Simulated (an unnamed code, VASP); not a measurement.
## One calculation of SrAg2B2, two programs

```
Sr Ag B
1.0
     3.57766   -2.07714    0.00000
     3.57766    2.07714    0.00000
    -2.32625    0.00000    5.95001
Sr Ag B
1 2 2
Cartesian
  -1.1631 0.0000 2.9750
  1.2033 0.0000 0.7223
  3.6257 0.0000 5.2277
  1.2300 0.0000 5.1338
  3.5991 0.0000 0.8162
```

Change from the starting cell: species swapped into the CaIn2N2 type (C2/m, No. 12).

Alike in both runs: task relaxation of cell and atoms; functional PBE; k mesh 10 × 10 × 6; occupations gaussian, width 0.1 eV; no spin polarisation.

|  | VASP | unnamed code |
| --- | --- | --- |
| version | VASP 6.6.1 | unnamed code |
| potentials or method | VASP PAW PBE potentials, release 64 (Sr_sv, Ag, B) | scalar-relativistic, plane waves, PAW |
| plane-wave cutoff (eV) | 600 | 420 |
| valence electrons in the cell | 38 | 54 |

|  | VASP | unnamed code | unnamed code less VASP |
| --- | --- | --- | --- |
| gap on the k mesh at the Fermi level, each at its own relaxed structure (eV) | none | none | - |
| relaxed volume (Å³/atom) | 17.68 | 17.67 | -0.003 |
| relaxed length of the cell vector where the two differ most in proportion (Å) | 6.441 | 6.444 | +0.0032 |

A gap of «none» marks a metal or a gap that the smearing closes. VASP's potentials hold 38 valence electrons a cell and the unnamed code's 54, so a difference there can come from the potentials and not from the codes.

Run times:

- unnamed code: 74 s of wall time on 1 thread of an Intel Xeon Platinum 8488C (Sapphire Rapids), started by `dft run input.yaml --threads 1 --pin off --max-ram 2560MiB --backend cpu --events-out ev --progress --plain --runs-dir out`.

Each time is that of a single run on a shared host, so it is rough. The unnamed code's time covers its whole relaxation, of 5 steps. The unnamed code was a development build.
